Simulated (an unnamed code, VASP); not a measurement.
# Bi2Te3: VASP beside the unnamed code

```
Bi Te
1.0
     2.19300    1.26613    9.86070
    -2.19300    1.26613    9.86070
     0.00000   -2.53226    9.86070
Bi Te
2 3
Direct
  0.40000 0.40000 0.40000
  0.60000 0.60000 0.60000
  0.00000 0.00000 0.00000
  0.20950 0.20950 0.20950
  0.79050 0.79050 0.79050
```

Change from the starting cell: zz strain of -3 %, PAW files.

Alike in both runs: task electric field gradients; functional PBEsol; k mesh 7 × 7 × 7; occupations fermi-dirac, width 0.08 eV; no spin polarisation.

|  | VASP | unnamed code |
| --- | --- | --- |
| version | VASP 6.6.1 | unnamed code |
| potentials or method | VASP PAW PBE potentials, release 64 (Bi_d, Te) | PAW with the unnamed code's default frozen-core files, scalar-relativistic |
| plane-wave cutoff (eV) | 520 | 420 |
| valence electrons in the cell | 48 | 78 |

```tsv
	VASP	unnamed code	unnamed code less VASP
pressure (GPa)	1.2	1.1	-0.02
traceless stress, the component that is largest in VASP (GPa)	0.50	0.50	+0.002
rms of the force components (eV/Å)	0.059	0.052	-0.0074
size of Vzz on the site where it differs most (V/Å²)	65.7	70.0	+4.26
```

VASP's potentials were made for PBE, not for PBEsol. Atom by atom the forces differ by 0.008 eV/Å (rms over components). VASP's potentials hold 48 valence electrons a cell and the unnamed code's 78, so a difference there can come from the potentials and not from the codes.

Spin-orbit coupling is off throughout.

Run times:

|  | VASP | unnamed code |
| --- | --- | --- |
| wall time | not given | 6.3 s |
| run on | 1 core | 2 threads |
| processor | Intel Xeon Platinum 8488C (Sapphire Rapids) | Intel Xeon 6975P-C (Granite Rapids) |
| launch command | `mpirun -np 1 vasp_std > vasp.out` | `dft run input.yaml --threads 2 --pin off --max-ram 8192MiB --backend cpu --events-out ev --progress --plain --runs-dir out` |

Each run was timed once on a host shared with other jobs, which can slow it. A time includes anything else that the run computed. The unnamed code was a development build. These times show the scale of the cost.
